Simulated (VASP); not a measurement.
Here is a VASP 6.6.1 calculation.

Contents of INCAR:

```
PREC     = Accurate       # precision mode
ENCUT    = 500            # plane-wave cutoff, eV
EDIFF    = 1E-6           # SCF threshold, eV
ISMEAR   = -1             # smearing method
SIGMA    = 0.05           # smearing width, eV
LREAL    = F              # projectors in reciprocal space
LASPH    = T              # aspherical terms in the spheres
NELM     = 120            # most SCF steps
ALGO     = Normal         # electronic algorithm
ISIF     = 2              # what is computed and relaxed
LWAVE    = F              # write WAVECAR
LCHARG   = F              # write CHGCAR
GGA      = PE             # functional
NBANDS   = 21             # bands
GGA_COMPAT= F
```

KPOINTS

```
Automatic mesh
0
Gamma
  6 6 6
```

POSCAR

```
Sn
1.0
    0.0000000000      3.2697510000      3.2697510000
    3.2697510000      0.0000000000      3.2697510000
    3.2697510000      3.2697510000      0.0000000000
Sn
2
Direct
    0.0000000000      0.0000000000      0.0000000000
    0.2500000000      0.2500000000      0.2500000000
```

Potentials or basis: VASP PAW PBE potentials, release 64 (Sn_d).

Run with:

```bash
$ cat potpaw_PBE.64/Sn_d/POTCAR > POTCAR
$ mpirun -np 1 vasp_std > vasp.out
```

Problem. Predict the band gap on the k mesh.

Solution. Zero (bands 14 and 15 overlap by 0.14 eV).

Problem. What does it give for the pressure?

Solution. 2.2 GPa.

Caveat: spin-orbit coupling is left out, which moves the levels of the heavy elements.

The PBE single point behind this (2 atoms in its input) took 24 s (wall time) on one MPI rank of Intel Xeon 8259CL. The host was shared with other jobs.
